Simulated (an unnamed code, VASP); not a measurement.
**Two plane-wave programs on ReBr2**

```xyz
3
Lattice="0.0000 3.1526 3.1526 3.1526 0.0000 3.1526 3.1526 3.1526 0.0000" Properties=species:S:1:pos:R:3 pbc="T T T"
Re    0.0000    0.0000    0.0000
Br    1.5763    1.5763    1.5763
Br    4.7289    4.7289    4.7289
```

Alike in both runs: task relaxation of cell and atoms; functional PBE; k mesh 6 × 6 × 6; occupations gaussian, width 0.1 eV; collinear spin.

|  | VASP | unnamed code |
| --- | --- | --- |
| version | VASP 6.6.1 | unnamed code |
| potentials or method | VASP PAW PBE potentials, release 64 (Re, Br) | scalar-relativistic, plane waves, PAW |
| plane-wave cutoff (eV) | 600 | 420 |
| valence electrons in the cell | 21 | 29 |

The unnamed code gave:

| Item | Value |
| --- | --- |
| gap on the k mesh at the Fermi level, each at its own relaxed structure (eV) | none |
| net moment per atom (μB) | 0.00 |
| relaxed volume (Å³/atom) | 20.75 |
| relaxed length of the cell vector where the two differ most in proportion (Å) | 4.448 |

Problem. Estimate VASP's values.

Solution. gap on the k mesh at the Fermi level, each at its own relaxed structure (eV): none; net moment per atom (μB): 0.00; relaxed volume (Å³/atom): 20.77; relaxed length of the cell vector where the two differ most in proportion (Å): 4.450.

A gap of «none» marks a metal or a gap that the smearing closes. VASP's potentials hold 21 valence electrons a cell and the unnamed code's 29, so a difference there can come from the potentials and not from the codes. The unnamed code's warnings: seeded moment not kept.

Neither program's run includes spin-orbit coupling.

Run times:

- unnamed code: 15 s of wall time on 1 thread of an Arm Neoverse V1, started by `dft run input.yaml --threads 1 --pin off --max-ram 2560MiB --backend cpu --events-out ev --progress --plain --runs-dir out`.

Each run was timed once on a host shared with other jobs, which can slow it. The unnamed code's time covers its whole relaxation, of 4 steps. The unnamed code was a development build.
